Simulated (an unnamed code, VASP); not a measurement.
Two plane-wave programs on HC

The input POSCAR:

```
HC
1.0
   12.7048579379      0.0000000000      0.0000000000
    0.0000000000     13.2048579379      0.0000000000
    0.0000000000      0.0000000000     13.7048579379
C H
2 2
Direct
    0.4715188700      0.5224566100      0.4725301800
    0.5348723500      0.4877187200      0.5289157200
    0.4153004000      0.5532027000      0.4224472300
    0.5909782500      0.4569033000      0.5790675300
```

INCAR.step1

```
SYSTEM = HC
ALGO = Normal
EDIFF = 1E-5
ENCUT = 580
GGA = PE
GGA_COMPAT = .False.
ISMEAR = 0
LASPH = .True.
LCHARG = .False.
LREAL = .False.
LWAVE = .True.
NBANDS = 13
NELM = 120
NELMDL = -8
PREC = Accurate
SIGMA = 0.005
```

File INCAR.step2:

```
SYSTEM = HC
ALGO = Normal
EDIFF = 1E-6
ENCUT = 580
GGA_COMPAT = .False.
ISIF = 2
ISMEAR = 0
ISTART = 1
LASPH = .True.
LCHARG = .False.
LMIXTAU = .True.
LREAL = .False.
LWAVE = .False.
METAGGA = R2SCAN
NBANDS = 13
NELM = 120
PREC = Accurate
SIGMA = 0.005
```

File KPOINTS:

```
k-points
0
Gamma
  1 1 1
  0 0 0
```

Input for the unnamed code:

```yaml
crystal:
  lattice:
    - [12.7048579379, 0.0, 0.0]
    - [0.0, 13.2048579379, 0.0]
    - [0.0, 0.0, 13.7048579379]
  atoms:
    - { symbol: C, position: [0.47151887, 0.52245661, 0.47253018] }
    - { symbol: C, position: [0.53487235, 0.48771872, 0.52891572] }
    - { symbol: H, position: [0.4153004, 0.5532027, 0.42244723] }
    - { symbol: H, position: [0.59097825, 0.4569033, 0.57906753] }
hamiltonian:
  xc: r2scan
kpoints:
  mp_grid: { grid: [1, 1, 1] }
scf:
  occupations: { method: gaussian, width: 0.005 }
  max_iter: 140
  lower_state_search: "off"
output:
  forces: true
```

Alike in both runs: task single point; functional r2SCAN; k mesh 1 × 1 × 1; occupations gaussian, width 0.005 eV; no spin polarisation.

|  | VASP | unnamed code |
| --- | --- | --- |
| version | VASP 6.6.1 | unnamed code |
| potentials or method | VASP PAW PBE potentials, release 64 (C, H) | scalar-relativistic, plane waves, PAW |
| plane-wave cutoff (eV) | 580 | 500 |
| valence electrons in the cell | 10 | 10 |

```tsv
	VASP	unnamed code	unnamed code less VASP
rms of the force components (eV/Å)	0.218	0.280	+0.0626
```

VASP's potentials were made for PBE, not for r2SCAN. Atom by atom the forces differ by 0.069 eV/Å (rms over components). The functional is the same, so the differences come from potentials, cutoffs and numerics.

Run times:

|  | unnamed code | VASP |
| --- | --- | --- |
| wall time | 22 s | not given |
| run on | 2 threads | 1 core |
| processor | AMD EPYC 7R13 (Zen 3) | Intel Xeon (Emerald Rapids) |
| GPUs | 1 NVIDIA H100 GPU | none |
| launch command | not recorded | `mpirun -np 1 vasp_gam > vasp.out` |

Each run was timed once on a shared host, so it is rough. A time includes anything else that the run computed. The unnamed code was a development build. These times show the scale of the cost.
